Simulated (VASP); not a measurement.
# BaGaSiCl (P4/mmm) in VASP: notebook

The runs below take BaGaSiCl through relaxation of cell and atoms, with PBE.

Everything below comes from runs of VASP 6.6.1. Logs are shortened: lines on timing, memory, paths and dates and some standing lists are left out, and cuts for length are marked.

## Step 1: The cell of the first run

The structure is tetragonal, space group P4/mmm (No. 123). The conventional cell has a = 4.825 Å, b = 4.825 Å, c = 4.875 Å, α = 90.00°, β = 90.00°, γ = 90.00°. Ba (site symmetry 4/mmm) has 2 Cl at 2.44 Å within 3.2 Å. Within 3.2 Å of Ga (site symmetry 4/mmm) lie 2 Si at 2.44 Å. Si (site symmetry 4/mmm) has 2 Ga at 2.44 Å within 3.2 Å. Within 3.2 Å of Cl (site symmetry 4/mmm) lie 2 Ba at 2.44 Å.

The cell was generated, and may not be a known phase.

## Step 2: Relaxation of cell and atoms, PBE

Input file INCAR:

```
SYSTEM = BaGaSiCl
PREC = Accurate
ENCUT = 500
EDIFF = 1E-7
ISMEAR = 0
SIGMA = 0.15
LREAL = .FALSE.
LASPH = .TRUE.
NELM = 120
ALGO = Normal
ISIF = 3
LWAVE = .FALSE.
LCHARG = .FALSE.
GGA = PE
IBRION = 2
NSW = 36
EDIFFG = -0.08
GGA_COMPAT = .FALSE.
NELMIN = 4
```

Input file KPOINTS:

```
Automatic mesh
0
G
  3 3 3
  0 0 0
```

Input file POSCAR:

```
BaGaSiCl
1.0
    4.8245301500      0.0000000000      0.0000000000
    0.0000000000      4.8245301500      0.0000000000
    0.0000000000      0.0000000000      4.8754443700
Ba Ga Si Cl
1 1 1 1
Direct
    0.5000000000      0.5000000000      0.5000000000
    0.0000000000      0.0000000000      0.0000000000
    0.0000000000      0.0000000000      0.5000000000
    0.5000000000      0.5000000000      0.0000000000
```

Potentials or basis: VASP PAW PBE potentials, release 64 (Ba_sv, Ga_d, Si, Cl).

Run with:

```bash
cat potpaw_PBE.64/Ba_sv/POTCAR potpaw_PBE.64/Ga_d/POTCAR potpaw_PBE.64/Si/POTCAR potpaw_PBE.64/Cl/POTCAR > POTCAR
mpirun -np 1 vasp_std > vasp.out
```

OUTCAR:

```text
SYSTEM = BaGaSiCl
   PREC = Accurate
   ENCUT = 500
   EDIFF = 1E-7
   ISMEAR = 0
   LREAL = .FALSE.
   LASPH = .TRUE.
   NELM = 120
   ISIF = 3
   GGA = PE
   IBRION = 2
   NSW = 36
   EDIFFG = -0.08
   NELMIN = 4

 ion  position               nearest neighbor table
   1  0.500  0.500  0.500-   4 2.44   4 2.44   3 3.41   3 3.41   3 3.41   3 3.41
   2  0.000  0.000  0.000-   3 2.44   3 2.44
   3  0.000  0.000  0.500-   2 2.44   2 2.44   1 3.41   1 3.41   1 3.41   1 3.41
   4  0.500  0.500  0.000-   1 2.44   1 2.44

  LATTYP: Found a simple tetragonal cell.
 ALAT       =     4.8245301500
 C/A-ratio  =     1.0105531976

  Lattice vectors:

 A1 = (   4.8245301500,   0.0000000000,   0.0000000000)
 A2 = (   0.0000000000,   4.8245301500,   0.0000000000)
 A3 = (   0.0000000000,   0.0000000000,   4.8754443700)

Analysis of symmetry for initial positions (statically):
=====================================================================
 Subroutine PRICEL returns:
 Original cell was already a primitive cell.

 Routine SETGRP: Setting up the symmetry group for a
 simple tetragonal supercell.

 Subroutine GETGRP returns: Found 16 space group operations
 (whereof 16 operations were pure point group operations)
 out of a pool of 16 trial point group operations.

The static configuration has the point symmetry D_4h.

Analysis of symmetry for dynamics (positions and initial velocities):
=====================================================================
 Subroutine PRICEL returns:
 Original cell was already a primitive cell.

 Routine SETGRP: Setting up the symmetry group for a
 simple tetragonal supercell.

 Subroutine GETGRP returns: Found 16 space group operations
 (whereof 16 operations were pure point group operations)
 out of a pool of 16 trial point group operations.

The dynamic configuration has the point symmetry D_4h.

 Subroutine INISYM returns: Found 16 space group operations
 (whereof 16 operations are pure point group operations),
 and found     1 'primitive' translations

----------------------------------------------------------------------------------------

                                     Primitive cell

  volume of cell :     113.4813

  direct lattice vectors                    reciprocal lattice vectors
     4.824530150  0.000000000  0.000000000     0.207274070  0.000000000  0.000000000
     0.000000000  4.824530150  0.000000000     0.000000000  0.207274070  0.000000000
     0.000000000  0.000000000  4.875444370     0.000000000  0.000000000  0.205109509

  length of vectors
     4.824530150  4.824530150  4.875444370     0.207274070  0.207274070  0.205109509

  position of ions in fractional coordinates (direct lattice)
     0.500000000  0.500000000  0.500000000
     0.000000000  0.000000000  0.000000000
     0.000000000  0.000000000  0.500000000
     0.500000000  0.500000000  0.000000000

  ion indices of the primitive-cell ions
   primitive index   ion index
                 1           1
                 2           2
                 3           3
                 4           4

----------------------------------------------------------------------------------------

 KPOINTS: Automatic mesh

Automatic generation of k-mesh.
 Grid dimensions read from file:
 generate k-points for:    3    3    3

 Generating k-lattice:

  Cartesian coordinates                     Fractional coordinates (reciprocal lattice)
     0.069091357  0.000000000  0.000000000     0.333333333  0.000000000  0.000000000
     0.000000000  0.069091357  0.000000000     0.000000000  0.333333333  0.000000000
     0.000000000  0.000000000  0.068369836     0.000000000  0.000000000  0.333333333

  Length of vectors
     0.069091357  0.069091357  0.068369836

  Shift w.r.t. Gamma in fractional coordinates (k-lattice)
     0.000000000  0.000000000  0.000000000

 Subroutine IBZKPT returns following result:
 ===========================================

 Found      6 irreducible k-points:

 Following reciprocal coordinates:
            Coordinates               Weight
  0.000000  0.000000  0.000000      1.000000
  0.333333  0.000000  0.000000      4.000000
  0.333333  0.333333  0.000000      4.000000
  0.000000  0.000000  0.333333      2.000000
  0.333333  0.000000  0.333333      8.000000
  0.333333  0.333333  0.333333      8.000000
   k-points           NKPTS =      6   k-points in BZ     NKDIM =      6   number of bands    NBANDS=     21
   number of dos      NEDOS =    301   number of ions     NIONS =      4
   total plane-waves  NPLWV =  46656
   dimension x,y,z NGX =    36 NGY =   36 NGZ =   36
   dimension x,y,z NGXF=    72 NGYF=   72 NGZF=   72
   ions per type =               1   1   1   1
   NGX,Y,Z   is equivalent  to a cutoff of  12.41, 12.41, 12.28 a.u.
   NGXF,Y,Z  is equivalent  to a cutoff of  24.81, 24.81, 24.55 a.u.
 SYSTEM =  BaGaSiCl
   PREC   = accura    normal or accurate (medium, high low for compatibility)
   ISTART =      0    job   : 0-new  1-cont  2-samecut
   ICHARG =      2    charge: 1-file 2-atom 10-const
   ISPIN  =      1    spin polarized calculation?
   LNONCOLLINEAR =      F non collinear calculations
   LSORBIT =      F    spin-orbit coupling
   LASPH  =      T    aspherical Exc in radial PAW
   ENCUT  =  500.0 eV  36.75 Ry    6.06 a.u.   8.80  8.80  8.89*2*pi/ulx,y,z
   NELM   =    120;   NELMIN=  4; NELMDL= -5     # of ELM steps
   EDIFF  = 0.1E-06   stopping-criterion for ELM
   LREAL  =      F    real-space projection
   EDIFFG = -.8E-01   stopping-criterion for IOM
   NSW    =     36    number of steps for IOM
   IBRION =      2    ionic relax: 0-MD 1-quasi-New 2-CG
   NFREE  =      1    steps in history (QN), initial steepest desc. (CG)
   ISIF   =      3    stress and relaxation
   ISYM   =      2    0-nonsym 1-usesym 2-fastsym
   POTIM  = 0.5000    time-step for ionic-motion
   TEBEG  =    0.0;   TEEND  =   0.0 temperature during run
   PSTRESS=    0.0 pullay stress
   NELECT =      34.0000    total number of electrons
   NUPDOWN=      -1.0000    fix difference up-down
   EMIN   =  10.00;   EMAX   =-10.00  energy-range for DOS
   EFERMI =   0.00;   METHOD = LEGACY
   ISMEAR =     0;   SIGMA  =   0.15  broadening in eV -4-tet -1-fermi 0-gaus
   EFERMI_NEDOS =   21; number of points for ismear=-14 and -15
   IALGO  =     38    algorithm
   IMIX   =      4    mixing-type and parameters
     AMIX     =   0.40;   BMIX     =  1.00
     AMIX_MAG =   1.60;   BMIX_MAG =  1.00
  volume/ion in A,a.u.               =      28.37       191.45
  Fermi-wavevector in a.u.,A,eV,Ry     =   1.095451  2.070103 16.327174  1.200013
  Thomas-Fermi vector in A             =   2.231775
   LORBIT       =      0    0 simple, 1 ext, 2 COOP (PROOUT), +10 PAW based schemes
   GGA     = PE    functional components
   LHFCALC =     F    Hartree Fock is set to
   AEXX    =    0.0000 exact exchange contribution
   IVDW    =     0    specifies the selected vdW correction
   LEPSILON=     F    determine dielectric tensor
   LRPA    =     F    only Hartree local field effects (RPA)
 conjugate gradient relaxation of ions
 non-spin polarized calculation
 Gauss-broadening in eV      SIGMA  =   0.15
  energy-cutoff  :      500.00
  volume of cell :      113.48
 maximum number of plane-waves:      2913
 NGX is ok and might be reduce to    36

--------------------------------------- Ionic step        1  -------------------------------------------

 number of electron      34.0000011 magnetization

 Free energy of the ion-electron system (eV)
  ---------------------------------------------------
  ext. energy  EPLUGINS =         0.00000000
  ---------------------------------------------------
  free energy    TOTEN  =       -12.05113070 eV

  energy without entropy =      -12.02218270  energy(sigma->0) =      -12.03665670

------------------------ aborting loop because EDIFF is reached ----------------------------------------

  FORCE on cell =-STRESS in cart. coord.  units (eV):
  Direction    XX          YY          ZZ          XY          YZ          ZX
  --------------------------------------------------------------------------------------
  -------------------------------------------------------------------------------------
  Total        1.2986081      1.2986081     31.6656385      0.0000000      0.0000000     -0.0000000
  in kB       18.3343044     18.3343044    447.0690201      0.0000000      0.0000000     -0.0000000
  external PRESSURE =     161.2458763 kB  Pullay stress =       0.0000000 kB

 VOLUME and BASIS-vectors are now :
 -----------------------------------------------------------------------------
  energy-cutoff  :      500.00
  volume of cell :      113.48
      direct lattice vectors                 reciprocal lattice vectors
     4.824530150  0.000000000  0.000000000     0.207274070  0.000000000  0.000000000
     0.000000000  4.824530150  0.000000000     0.000000000  0.207274070  0.000000000
     0.000000000  0.000000000  4.875444370     0.000000000  0.000000000  0.205109509

 POSITION                                       TOTAL-FORCE (eV/Angst)
 -----------------------------------------------------------------------------------
      2.41227      2.41227      2.43772         0.000000      0.000000      0.000000
      0.00000      0.00000      0.00000         0.000000      0.000000      0.000000
      0.00000      0.00000      2.43772         0.000000      0.000000      0.000000
      2.41227      2.41227      0.00000         0.000000      0.000000      0.000000
 -----------------------------------------------------------------------------------
    total drift:                                0.000000      0.000000     -0.000000

  FREE ENERGIE OF THE ION-ELECTRON SYSTEM (eV)
  ---------------------------------------------------
  free  energy   TOTEN  =       -12.0511307041 eV
[... 93 lines left out ...]
 VOLUME and BASIS-vectors are now :
 -----------------------------------------------------------------------------
  energy-cutoff  :      500.00
  volume of cell :      133.67
      direct lattice vectors                 reciprocal lattice vectors
     4.856654634  0.000000000 -0.000000000     0.205903050  0.000000000  0.000000000
     0.000000000  4.856654634  0.000000000     0.000000000  0.205903050  0.000000000
     0.000000000  0.000000000  5.667043803     0.000000000  0.000000000  0.176458844

 POSITION                                       TOTAL-FORCE (eV/Angst)
 -----------------------------------------------------------------------------------
      2.42833      2.42833      2.83352         0.000000      0.000000      0.000000
      0.00000      0.00000      0.00000         0.000000      0.000000      0.000000
      0.00000      0.00000      2.83352         0.000000      0.000000      0.000000
      2.42833      2.42833     -0.00000         0.000000      0.000000      0.000000
 -----------------------------------------------------------------------------------
    total drift:                                0.000000      0.000000     -0.000000

  FREE ENERGIE OF THE ION-ELECTRON SYSTEM (eV)
  ---------------------------------------------------
  free  energy   TOTEN  =       -13.9238653286 eV

  energy  without entropy=      -13.8956204228  energy(sigma->0) =      -13.90974288

--------------------------------------- Ionic step        5  -------------------------------------------

 number of electron      34.0000042 magnetization

 Free energy of the ion-electron system (eV)
  ---------------------------------------------------
  ext. energy  EPLUGINS =         0.00000000
  ---------------------------------------------------
  free energy    TOTEN  =       -13.92602624 eV

  energy without entropy =      -13.89811983  energy(sigma->0) =      -13.91207304

 E-fermi :   2.2514     XC(G=0):  -8.2512

 val. band max:        2.2085461711   @ k =   0.3333   0.3333   0.3333
 cond. band min:       2.6754819198   @ k =   0.0000   0.0000   0.0000
 fundamental gap:      0.4669357487
 Fermi energy:         2.2514082832

 k-point     1 :       0.0000    0.0000    0.0000
  band No.  band energies     occupation
      1     -24.9832      2.00000
      2     -13.4464      2.00000
      3     -13.1821      2.00000
      4     -13.1788      2.00000
      5     -13.1073      2.00000
      6     -13.1073      2.00000
[... 13 lines left out ...]
     20       5.5537      0.00000
     21       5.7433      0.00000

 k-point     2 :       0.3333    0.0000    0.0000
  band No.  band energies     occupation
      1     -24.9790      2.00000
      2     -13.4230      2.00000
      3     -13.1809      2.00000
      4     -13.1798      2.00000
      5     -13.1080      2.00000
      6     -13.1079      2.00000
[... 122 lines left out ...]
 VOLUME and BASIS-vectors are now :
 -----------------------------------------------------------------------------
  energy-cutoff  :      500.00
  volume of cell :      132.72
      direct lattice vectors                 reciprocal lattice vectors
     4.855157343  0.000000000 -0.000000000     0.205966548  0.000000000  0.000000000
     0.000000000  4.855157343  0.000000000     0.000000000  0.205966548  0.000000000
     0.000000000  0.000000000  5.630148119     0.000000000  0.000000000  0.177615221

 POSITION                                       TOTAL-FORCE (eV/Angst)
 -----------------------------------------------------------------------------------
      2.42758      2.42758      2.81507         0.000000      0.000000      0.000000
      0.00000      0.00000      0.00000         0.000000      0.000000      0.000000
      0.00000      0.00000      2.81507         0.000000      0.000000      0.000000
      2.42758      2.42758     -0.00000         0.000000      0.000000      0.000000
 -----------------------------------------------------------------------------------
    total drift:                                0.000000      0.000000     -0.000000

  FREE ENERGIE OF THE ION-ELECTRON SYSTEM (eV)
  ---------------------------------------------------
  free  energy   TOTEN  =       -13.9260262410 eV

  energy  without entropy=      -13.8981198346  energy(sigma->0) =      -13.91207304

 reached required accuracy - stopping structural energy minimisation
```

It took 63 s on 1 thread of Intel Xeon 8481C, shared host; peak memory 0.22 GiB.

Results:

| Property | Result |
| --- | --- |
| Free energy | -13.9260 eV |
| Relaxed volume | 33.18 Å³/atom |
| Relaxed cell | a = 4.855 Å, b = 4.855 Å, c = 5.630 Å, α = 90.00°, β = 90.00°, γ = 90.00° |
| Space group after relaxing (to 0.1 Å) | P4/mmm (No. 123) |
| Energy gained by relaxing | 468.7 meV/atom |
| Ionic steps | 5 |
| Pressure after relaxing | 0.2 GPa |
| Band gap on the k mesh | zero (bands 17 and 18 overlap by 1.17 eV) |

Stress tensor (GPa, compression positive):
```
0.33 0.00 0.00
0.00 0.33 0.00
0.00 0.00 0.01
```

The path:
| step | energy change (eV) | largest force (eV/Å) | pressure (GPa) | volume (Å³) |
| --- | --- | --- | --- | --- |
| 1 | 0.0000 | 0.0000 | 16.12 | 113.48 |
| 2 | -0.9800 | 0.0000 | -3.52 | 161.77 |
| 3 | -1.8674 | 0.0000 | -0.37 | 134.47 |
| 4 | -1.8727 | 0.0000 | -0.10 | 133.67 |
| 5 | -1.8749 | 0.0000 | 0.23 | 132.72 |

Final structure:
```yaml
crystal:
  lattice:
    - [4.85516, 0.00000, 0.00000]
    - [0.00000, 4.85516, 0.00000]
    - [0.00000, 0.00000, 5.63015]
  atoms:
    - { symbol: Ba, position: [0.50000, 0.50000, 0.50000] }
    - { symbol: Ga, position: [0.00000, 0.00000, 0.00000] }
    - { symbol: Si, position: [0.00000, 0.00000, 0.50000] }
    - { symbol: Cl, position: [0.50000, 0.50000, 0.00000] }
```

Caveat: the k points lie up to 0.43 Å⁻¹ apart in the final cell, too coarse for converged energies and pressures of a metal; the volume moved by over 15 % at a fixed basis, so the end points are rough; spin-orbit coupling is left out, which moves the levels of the heavy elements.

## Step 3: Relaxation of cell and atoms, PBE

This run uses another cell than the first one, of 26.36 Å³/atom.

Input file INCAR:

```
SYSTEM = BaGaSiCl
PREC = Accurate ; ENCUT = 500
EDIFF = 1E-7 ; ISMEAR = 0
SIGMA = 0.15 ; LREAL = .FALSE.
LASPH = .TRUE. ; NELM = 120
ALGO = Normal ; ISIF = 3
LWAVE = .FALSE. ; LCHARG = .FALSE.
GGA = PE ; IBRION = 2
NSW = 36 ; EDIFFG = -0.08
GGA_COMPAT = .FALSE. ; NELMIN = 4
```

Input file KPOINTS:

```
Automatic mesh
0
G
  4 4 3
  0 0 0
```

Input file POSCAR:

```
BaGaSiCl
1.0
    4.1161936100      0.0000000000      0.0000000000
    0.0000000000      4.1161936100      0.0000000000
    0.0000000000      0.0000000000      6.2230820700
Ba Ga Si Cl
1 1 1 1
Direct
    0.5000000000      0.5000000000      0.5000000000
    0.0000000000      0.0000000000      0.0000000000
    0.5000000000      0.5000000000      0.0000000000
    0.0000000000      0.0000000000      0.5000000000
```

Potentials or basis: VASP PAW PBE potentials, release 64 (Ba_sv, Ga_d, Si, Cl).

Run with:

```bash
cat potpaw_PBE.64/Ba_sv/POTCAR potpaw_PBE.64/Ga_d/POTCAR potpaw_PBE.64/Si/POTCAR potpaw_PBE.64/Cl/POTCAR > POTCAR
mpirun -np 1 vasp_std > vasp.out
```

Wall time 2.2 min (1 thread of Intel Xeon 8481C, shared host); peak memory 0.23 GiB.

The run converged. Its results:

| Property | Result |
| --- | --- |
| Free energy | -14.4750 eV |
| Relaxed volume | 30.13 Å³/atom |
| Relaxed cell | a = 4.192 Å, b = 4.192 Å, c = 6.860 Å, α = 90.00°, β = 90.00°, γ = 90.00° |
| Space group after relaxing (to 0.1 Å) | P4/mmm (No. 123) |
| Energy gained by relaxing | 60.1 meV/atom |
| Ionic steps | 6 |
| Pressure after relaxing | -0.1 GPa |
| Band gap on the k mesh | zero (bands 17 and 18 overlap by 1.82 eV) |

The path:
```tsv
step	energy change (eV)	largest force (eV/Å)	pressure (GPa)	volume (Å³)
1	0.0000	0.0000	4.48	105.44
2	-0.1946	0.0000	0.41	117.08
3	-0.2019	0.0000	-0.53	120.79
4	-0.2022	0.0000	-0.40	120.24
5	-0.2332	0.0000	-0.27	120.43
6	-0.2403	0.0000	-0.08	120.53
```

Final structure:
```cif
data_structure
_symmetry_space_group_name_H-M 'P 1'
_symmetry_Int_Tables_number 1
_cell_length_a 4.1915
_cell_length_b 4.1915
_cell_length_c 6.8605
_cell_angle_alpha 90.000
_cell_angle_beta 90.000
_cell_angle_gamma 90.000
_cell_volume 120.53
loop_
_atom_site_label
_atom_site_type_symbol
_atom_site_fract_x
_atom_site_fract_y
_atom_site_fract_z
_atom_site_occupancy
Ba1 Ba 0.50000 0.50000 0.50000 1
Ga1 Ga 0.00000 0.00000 0.00000 1
Si1 Si 0.50000 0.50000 0.00000 1
Cl1 Cl 0.00000 0.00000 0.50000 1
```

Levels at points of the mesh, in eV from the Fermi level:
```csv
k point,band 13,band 14,band 15,band 16,band 17,band 18,band 19,band 20,band 21
"(0.00, 0.00, 0.00)",-4.97,-4.97,-2.15,-0.92,-0.31,-0.31,-0.17,2.34,2.86
"(0.50, 0.00, 0.00)",-6.06,-5.92,-5.56,-0.06,1.15,1.24,2.51,2.56,2.61
"(0.50, 0.50, 0.00)",-4.86,-4.86,-4.68,-2.64,-2.64,0.65,0.79,0.79,2.83
```

Caveat: the k points lie up to 0.37 Å⁻¹ apart in the final cell, too coarse for converged energies and pressures of a metal; spin-orbit coupling is left out, which moves the levels of the heavy elements.

(Part 1 of 2 ends here.)

The gap in the log of VASP goes by the Fermi energy; the results here count the filled bands.